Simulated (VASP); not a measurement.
# Sn (Fm-3m) in VASP: notebook

Sn is run at these levels: PBE; tasks: single point, relaxation of cell and atoms.

All numbers are computed with VASP 6.6.1; they aren't measurements. Logs are shortened: lines on timing, memory, paths and dates and some standing lists are left out, and cuts for length are marked.

### Step 1. The cell of the first run

Symmetry: Fm-3m, No. 225, cubic system. Conventional cell: a = 4.820 Å, b = 4.820 Å, c = 4.820 Å, α = 90.00°, β = 90.00°, γ = 90.00°. Sn (site symmetry m-3m) has 12 Sn at 3.41 Å within 4.5 Å.

This isn't the form of Sn at room conditions, which is tetragonal (white tin).

### Step 2. Single point, PBE

The input, INCAR:

```
ALGO = Normal
EDIFF = 1E-7
ENCUT = 520
GGA = PE
ISIF = 2
ISMEAR = 0
LASPH = True
LCHARG = False
LREAL = False
LWAVE = False
NBANDS = 13
NELM = 80
PREC = Accurate
SIGMA = 0.1
```

The input, KPOINTS:

```
k-points
0
Gamma
  16 16 16
```

The input, POSCAR:

```
Sn
1.0
    0.0000000000      2.4098187810      2.4098187810
    2.4098187810      0.0000000000      2.4098187810
    2.4098187810      2.4098187810      0.0000000000
Sn
1
Direct
    0.0000000000      0.0000000000      0.0000000000
```

Potentials or basis: VASP PAW PBE potentials, release 64 (Sn_d).

Run with:

```
cat potpaw_PBE.64/Sn_d/POTCAR > POTCAR
mpirun -np 1 vasp_std > vasp.out
```

OUTCAR:

```text
EDIFF = 1E-7
   ENCUT = 520
   GGA = PE
   ISIF = 2
   ISMEAR = 0
   LASPH = True
   LREAL = False
   NELM = 80
   PREC = Accurate

 ion  position               nearest neighbor table
   1  0.000  0.000  0.000-

  LATTYP: Found a face centered cubic cell.
 ALAT       =     4.8196375620

  Lattice vectors:

 A1 = (   0.0000000000,   2.4098187810,   2.4098187810)
 A2 = (   2.4098187810,   0.0000000000,   2.4098187810)
 A3 = (   2.4098187810,   2.4098187810,   0.0000000000)

Analysis of symmetry for initial positions (statically):
=====================================================================
 Subroutine PRICEL returns:
 Original cell was already a primitive cell.

 Routine SETGRP: Setting up the symmetry group for a
 face centered cubic supercell.

 Subroutine GETGRP returns: Found 48 space group operations
 (whereof 48 operations were pure point group operations)
 out of a pool of 48 trial point group operations.

The static configuration has the point symmetry O_h .

Analysis of symmetry for dynamics (positions and initial velocities):
=====================================================================
 Subroutine PRICEL returns:
 Original cell was already a primitive cell.

 Routine SETGRP: Setting up the symmetry group for a
 face centered cubic supercell.

 Subroutine GETGRP returns: Found 48 space group operations
 (whereof 48 operations were pure point group operations)
 out of a pool of 48 trial point group operations.

The dynamic configuration has the point symmetry O_h .

 Subroutine INISYM returns: Found 48 space group operations
 (whereof 48 operations are pure point group operations),
 and found     1 'primitive' translations

----------------------------------------------------------------------------------------

                                     Primitive cell

  volume of cell :      27.9887

  direct lattice vectors                    reciprocal lattice vectors
     0.000000000  2.409818781  2.409818781    -0.207484481  0.207484481  0.207484481
     2.409818781  0.000000000  2.409818781     0.207484481 -0.207484481  0.207484481
     2.409818781  2.409818781  0.000000000     0.207484481  0.207484481 -0.207484481

  length of vectors
     3.407998403  3.407998403  3.407998403     0.359373664  0.359373664  0.359373664

  position of ions in fractional coordinates (direct lattice)
     0.000000000  0.000000000  0.000000000

  ion indices of the primitive-cell ions
   primitive index   ion index
                 1           1

----------------------------------------------------------------------------------------

 KPOINTS: k-points

Automatic generation of k-mesh.
 Grid dimensions read from file:
 generate k-points for:   16   16   16

 Generating k-lattice:

  Cartesian coordinates                     Fractional coordinates (reciprocal lattice)
    -0.012967780  0.012967780  0.012967780     0.062500000  0.000000000  0.000000000
     0.012967780 -0.012967780  0.012967780     0.000000000  0.062500000  0.000000000
     0.012967780  0.012967780 -0.012967780     0.000000000  0.000000000  0.062500000

  Length of vectors
     0.022460854  0.022460854  0.022460854

  Shift w.r.t. Gamma in fractional coordinates (k-lattice)
     0.000000000  0.000000000  0.000000000

 Subroutine IBZKPT returns following result:
 ===========================================

 Found    145 irreducible k-points:

 Following reciprocal coordinates:
            Coordinates               Weight
  0.000000  0.000000  0.000000      1.000000
  0.062500  0.000000  0.000000      8.000000
  0.125000  0.000000  0.000000      8.000000
  0.187500  0.000000  0.000000      8.000000
  0.250000  0.000000  0.000000      8.000000
  0.312500  0.000000  0.000000      8.000000
[... 16 lines left out ...]
 -0.125000  0.062500  0.000000     24.000000
 -0.062500  0.062500  0.000000     12.000000
 [... further k-points ...]
   k-points           NKPTS =    145   k-points in BZ     NKDIM =    145   number of bands    NBANDS=     13
   number of dos      NEDOS =    301   number of ions     NIONS =      1
   total plane-waves  NPLWV =  21952
   dimension x,y,z NGX =    28 NGY =   28 NGZ =   28
   dimension x,y,z NGXF=    56 NGYF=   56 NGZF=   56
   ions per type =               1
   NGX,Y,Z   is equivalent  to a cutoff of  13.66, 13.66, 13.66 a.u.
   NGXF,Y,Z  is equivalent  to a cutoff of  27.32, 27.32, 27.32 a.u.
 SYSTEM =  unknown system
   PREC   = accura    normal or accurate (medium, high low for compatibility)
   ISTART =      0    job   : 0-new  1-cont  2-samecut
   ICHARG =      2    charge: 1-file 2-atom 10-const
   ISPIN  =      1    spin polarized calculation?
   LNONCOLLINEAR =      F non collinear calculations
   LSORBIT =      F    spin-orbit coupling
   LASPH  =      T    aspherical Exc in radial PAW
   ENCUT  =  520.0 eV  38.22 Ry    6.18 a.u.   6.34  6.34  6.34*2*pi/ulx,y,z
   NELM   =     80;   NELMIN=  2; NELMDL= -5     # of ELM steps
   EDIFF  = 0.1E-06   stopping-criterion for ELM
   LREAL  =      F    real-space projection
   EDIFFG = 0.1E-05   stopping-criterion for IOM
   NSW    =      0    number of steps for IOM
   IBRION =     -1    ionic relax: 0-MD 1-quasi-New 2-CG
   NFREE  =      0    steps in history (QN), initial steepest desc. (CG)
   ISIF   =      2    stress and relaxation
   ISYM   =      2    0-nonsym 1-usesym 2-fastsym
   POTIM  = 0.5000    time-step for ionic-motion
   TEBEG  =    0.0;   TEEND  =   0.0 temperature during run
   PSTRESS=    0.0 pullay stress
   NELECT =      14.0000    total number of electrons
   NUPDOWN=      -1.0000    fix difference up-down
   EMIN   =  10.00;   EMAX   =-10.00  energy-range for DOS
   EFERMI =   0.00;   METHOD = LEGACY
   ISMEAR =     0;   SIGMA  =   0.10  broadening in eV -4-tet -1-fermi 0-gaus
   EFERMI_NEDOS =   21; number of points for ismear=-14 and -15
   IALGO  =     38    algorithm
   IMIX   =      4    mixing-type and parameters
     AMIX     =   0.40;   BMIX     =  1.00
     AMIX_MAG =   1.60;   BMIX_MAG =  1.00
  volume/ion in A,a.u.               =      27.99       188.88
  Fermi-wavevector in a.u.,A,eV,Ry     =   1.299540  2.455775 22.977591  1.688805
  Thomas-Fermi vector in A             =   2.430798
   LORBIT       =      0    0 simple, 1 ext, 2 COOP (PROOUT), +10 PAW based schemes
   GGA     = PE    functional components
   LHFCALC =     F    Hartree Fock is set to
   AEXX    =    0.0000 exact exchange contribution
   IVDW    =     0    specifies the selected vdW correction
   LEPSILON=     F    determine dielectric tensor
   LRPA    =     F    only Hartree local field effects (RPA)
 non-spin polarized calculation
 Gauss-broadening in eV      SIGMA  =   0.10
  energy-cutoff  :      520.00
  volume of cell :       27.99
 maximum number of plane-waves:       769
 NGX is ok and might be reduce to    28

 number of electron      13.9999999 magnetization

 Free energy of the ion-electron system (eV)
  ---------------------------------------------------
  ext. energy  EPLUGINS =         0.00000000
  ---------------------------------------------------
  free energy    TOTEN  =        -3.78631320 eV

  energy without entropy =       -3.78260379  energy(sigma->0) =       -3.78445850

 E-fermi :   7.8395     XC(G=0): -10.2269

 val. band max:        7.8178845305   @ k =  -0.3750   0.2500   0.0000
 cond. band min:       7.8462459513   @ k =  -0.3125   0.3125   0.1250
 fundamental gap:      0.0283614208
 Fermi energy:         7.8395453512

 k-point     1 :       0.0000    0.0000    0.0000
  band No.  band energies     occupation
      1     -13.7611      2.00000
      2     -13.7611      2.00000
      3     -13.7611      2.00000
      4     -13.6913      2.00000
      5     -13.6913      2.00000
      6      -3.1357      2.00000
      7      15.2533      0.00000
      8      15.2533      0.00000
      9      15.2533      0.00000
     10      18.3631      0.00000
     11      19.4459      0.00000
     12      19.4459      0.00000
     13      19.4459      0.00000

 k-point     2 :       0.0625    0.0000    0.0000
  band No.  band energies     occupation
      1     -13.7608      2.00000
      2     -13.7581      2.00000
      3     -13.7581      2.00000
      4     -13.6914      2.00000
      5     -13.6914      2.00000
      6      -3.0573      2.00000
      7      14.3808      0.00000
      8      15.1292      0.00000
      9      15.1292      0.00000
     10      17.8842      0.00000
     11      19.6614      0.00000
     12      19.6614      0.00000
     13      20.5466      0.00000

 k-point     3 :       0.1250    0.0000    0.0000
  band No.  band energies     occupation
      1     -13.7601      2.00000
      2     -13.7508      2.00000
      3     -13.7508      2.00000
      4     -13.6905      2.00000
      5     -13.6905      2.00000
      6      -2.8218      2.00000
      7      12.5881      0.00000
      8      14.8255      0.00000
      9      14.8255      0.00000
     10      17.5557      0.00000
     11      20.1832      0.00000
     12      20.1832      0.00000
     13      21.3889      0.00000

 k-point     4 :       0.1875    0.0000    0.0000
  band No.  band energies     occupation
      1     -13.7593      2.00000
      2     -13.7441      2.00000
      3     -13.7441      2.00000
      4     -13.6849      2.00000
      5     -13.6849      2.00000
      6      -2.4293      2.00000
      7      10.6343      0.00000
      8      14.4591      0.00000
      9      14.4591      0.00000
     10      17.3562      0.00000
     11      20.3574      0.00000
     12      20.3574      0.00000
     13      20.8864      0.00000

 k-point     5 :       0.2500    0.0000    0.0000
  band No.  band energies     occupation
      1     -13.7587      2.00000
      2     -13.7428      2.00000
      3     -13.7427      2.00000
      4     -13.6716      2.00000
      5     -13.6716      2.00000
      6      -1.8814      2.00000
      7       8.7323      0.00000
      8      14.1078      0.00000
      9      14.1078      0.00000
     10      17.2422      0.00000
     11      19.7573      0.00000
     12      19.7573      0.00000
     13      20.0664      0.00000
[... 257 lines left out ...]
 k-point    22 :      -0.1875    0.0625    0.0000
  band No.  band energies     occupation
      1     -13.7601      2.00000
      2     -13.7400      2.00000
      3     -13.7399      2.00000
      4     -13.6913      2.00000
      5     -13.6722      2.00000
      6      -2.1941      2.00000
      7      10.0369      0.00000
      8      13.0833      0.00000
      9      14.9027      0.00000
     10      17.7215      0.00000
     11      19.6154      0.00000
     12      19.6873      0.00000
     13      21.1385      0.00000

 k-point    23 :      -0.1250    0.0625    0.0000
  band No.  band energies     occupation
      1     -13.7614      2.00000
      2     -13.7465      2.00000
      3     -13.7434      2.00000
      4     -13.6961      2.00000
      5     -13.6829      2.00000
      6      -2.6386      2.00000
      7      11.9581      0.00000
      8      13.5000      0.00000
      9      15.2174      0.00000
     10      17.7553      0.00000
     11      19.8651      0.00000
     12      20.5382      0.00000
     13      20.6607      0.00000

 k-point    24 :      -0.0625    0.0625    0.0000
  band No.  band energies     occupation
      1     -13.7618      2.00000
      2     -13.7546      2.00000
      3     -13.7511      2.00000
      4     -13.6944      2.00000
      5     -13.6884      2.00000
      6      -2.9265      2.00000
      7      13.6635      0.00000
      8      14.1358      0.00000
      9      15.3171      0.00000
     10      17.7460      0.00000
     11      19.5875      0.00000
     12      20.1889      0.00000
     13      21.4224      0.00000

 [... further k-points ...]

------------------------ aborting loop because EDIFF is reached ----------------------------------------

  FORCE on cell =-STRESS in cart. coord.  units (eV):
  Direction    XX          YY          ZZ          XY          YZ          ZX
  --------------------------------------------------------------------------------------
  -------------------------------------------------------------------------------------
  Total       -0.0093631     -0.0093631     -0.0093631     -0.0000000     -0.0000000      0.0000000
  in kB       -0.5359801     -0.5359801     -0.5359801     -0.0000000     -0.0000000      0.0000000
  external PRESSURE =      -0.5359801 kB  Pullay stress =       0.0000000 kB

 VOLUME and BASIS-vectors are now :
 -----------------------------------------------------------------------------
  energy-cutoff  :      520.00
  volume of cell :       27.99
      direct lattice vectors                 reciprocal lattice vectors
     0.000000000  2.409818781  2.409818781    -0.207484481  0.207484481  0.207484481
     2.409818781  0.000000000  2.409818781     0.207484481 -0.207484481  0.207484481
     2.409818781  2.409818781  0.000000000     0.207484481  0.207484481 -0.207484481

 POSITION                                       TOTAL-FORCE (eV/Angst)
 -----------------------------------------------------------------------------------
      0.00000      0.00000      0.00000         0.000000      0.000000      0.000000
 -----------------------------------------------------------------------------------
    total drift:                               -0.000000     -0.000000     -0.000000

  FREE ENERGIE OF THE ION-ELECTRON SYSTEM (eV)
  ---------------------------------------------------
  free  energy   TOTEN  =        -3.7863132011 eV

  energy  without entropy=       -3.7826037939  energy(sigma->0) =       -3.78445850
```

It took 29 s on 1 thread of AMD EPYC 9R45 (Zen 5), shared host; peak memory 0.16 GiB.

Results:

```yaml
Free_energy: -3.7863 eV
Pressure: -0.1 GPa
Band_gap_on_the_k_mesh: zero (bands 7 and 8 overlap by 9.37 eV)
```

Levels at points of the mesh, in eV from the Fermi level:
```tsv
k point	band 3	band 4	band 5	band 6	band 7	band 8	band 9	band 10	band 11	band 12
(0.00, 0.00, 0.00)	-21.60	-21.53	-21.53	-10.98	7.41	7.41	7.41	10.52	11.61	11.61
(0.50, 0.00, 0.00)	-21.59	-21.46	-21.46	-6.80	-4.53	5.57	5.57	9.90	9.92	10.45
(0.50, 0.50, 0.00)	-21.47	-21.44	-21.44	-4.97	-3.56	1.98	1.98	5.26	5.67	19.82
```

Caveat: spin-orbit coupling is left out, which moves the levels of the heavy elements.

### Step 3. Relaxation of cell and atoms, PBE

This run uses another cell than the first one, of 28.11 Å³/atom.

The input, INCAR:

```
PREC = Accurate
ENCUT = 600
EDIFF = 1E-6
ISMEAR = 0
SIGMA = 0.1
LREAL = F
LASPH = T
NELM = 80
ALGO = Fast
ISIF = 3
LWAVE = F
LCHARG = F
GGA = PE
IBRION = 2
NSW = 80
EDIFFG = -0.01
```

The input, KPOINTS:

```
Automatic mesh
0
Gamma
  16 16 16
```

The input, POSCAR:

```
Sn
1.0
    0.0000000000      2.4131912495      2.4131912495
    2.4131912495      0.0000000000      2.4131912495
    2.4131912495      2.4131912495      0.0000000000
Sn
1
Direct
    0.0000000000      0.0000000000      0.0000000000
```

Potentials or basis: VASP PAW PBE potentials, release 64 (Sn_d).

Run with:

```
cat potpaw_PBE.64/Sn_d/POTCAR > POTCAR
mpirun -np 1 vasp_std > vasp.out
```

OUTCAR:

```text
PREC = Accurate
   ENCUT = 600
   EDIFF = 1E-6
   ISMEAR = 0
   LREAL = F
   LASPH = T
   NELM = 80
   ISIF = 3
   GGA = PE
   IBRION = 2
   NSW = 80
   EDIFFG = -0.01

 ion  position               nearest neighbor table
   1  0.000  0.000  0.000-

  LATTYP: Found a face centered cubic cell.
 ALAT       =     4.8263824990

  Lattice vectors:

 A1 = (   0.0000000000,   2.4131912495,   2.4131912495)
 A2 = (   2.4131912495,   0.0000000000,   2.4131912495)
 A3 = (   2.4131912495,   2.4131912495,   0.0000000000)

[... 555 lines left out ...]
      6      -2.9316      2.00000
      7      13.6462      0.00000
      8      14.1190      0.00000
      9      15.2977      0.00000
     10      17.7324      0.00000
     11      19.5712      0.00000

 [... further k-points ...]
[... 5 lines left out ...]
  --------------------------------------------------------------------------------------
  -------------------------------------------------------------------------------------
  Total        0.0033669      0.0033669      0.0033669     -0.0000000     -0.0000000     -0.0000000
  in kB        0.1925617      0.1925617      0.1925617     -0.0000000     -0.0000000     -0.0000000
  external PRESSURE =       0.1925617 kB  Pullay stress =       0.0000000 kB

 VOLUME and BASIS-vectors are now :
 -----------------------------------------------------------------------------
  energy-cutoff  :      600.00
  volume of cell :       28.01
      direct lattice vectors                 reciprocal lattice vectors
     0.000000000  2.410546105  2.410546105    -0.207421878  0.207421878  0.207421878
     2.410546105 -0.000000000  2.410546105     0.207421878 -0.207421878  0.207421878
     2.410546105  2.410546105 -0.000000000     0.207421878  0.207421878 -0.207421878

 POSITION                                       TOTAL-FORCE (eV/Angst)
 -----------------------------------------------------------------------------------
      4.82109      2.41055      2.41055        -0.000000      0.000000     -0.000000
 -----------------------------------------------------------------------------------
    total drift:                                0.000000      0.000000      0.000000

  FREE ENERGIE OF THE ION-ELECTRON SYSTEM (eV)
  ---------------------------------------------------
  free  energy   TOTEN  =        -3.7863567946 eV

  energy  without entropy=       -3.7826393292  energy(sigma->0) =       -3.78449806

 reached required accuracy - stopping structural energy minimisation
```

CONTCAR:

```text
Sn
   1.00000000000000
     0.0000000000000000    2.4105461048675800    2.4105461048675800
     2.4105461048675800   -0.0000000000000000    2.4105461048675800
     2.4105461048675800    2.4105461048675800   -0.0000000000000000
  Sn
     1
Direct
     0.0000000000000000    1.0000000000000000    1.0000000000000000

  0.00000000E+00  0.00000000E+00  0.00000000E+00
```

Run time: 37 s. Hardware: 1 thread of AMD EPYC 9R45 (Zen 5), shared host; peak memory 0.17 GiB.

Results:

```yaml
Free_energy: -3.7864 eV
Relaxed_volume: 28.01 Å³/atom
Relaxed_cell: a = 3.409 Å, b = 3.409 Å, c = 3.409 Å, α = 60.00°, β = 60.00°, γ = 60.00°
Space_group_after_relaxing_to_0.1_Å: Fm-3m (No. 225)
Energy_gained_by_relaxing: 0.1 meV/atom
Ionic_steps: 2
Pressure_after_relaxing: 0.0 GPa
Band_gap_on_the_k_mesh: zero (bands 7 and 8 overlap by 9.36 eV)
```

Final structure:
```yaml
crystal:
  lattice:
    - [0.00000, 2.41055, 2.41055]
    - [2.41055, 0.00000, 2.41055]
    - [2.41055, 2.41055, 0.00000]
  atoms:
    - { symbol: Sn, position: [0.00000, 0.00000, 0.00000] }
```

Caveat: spin-orbit coupling is left out, which moves the levels of the heavy elements.

The gap in the log of VASP goes by the Fermi energy; the results here count the filled bands.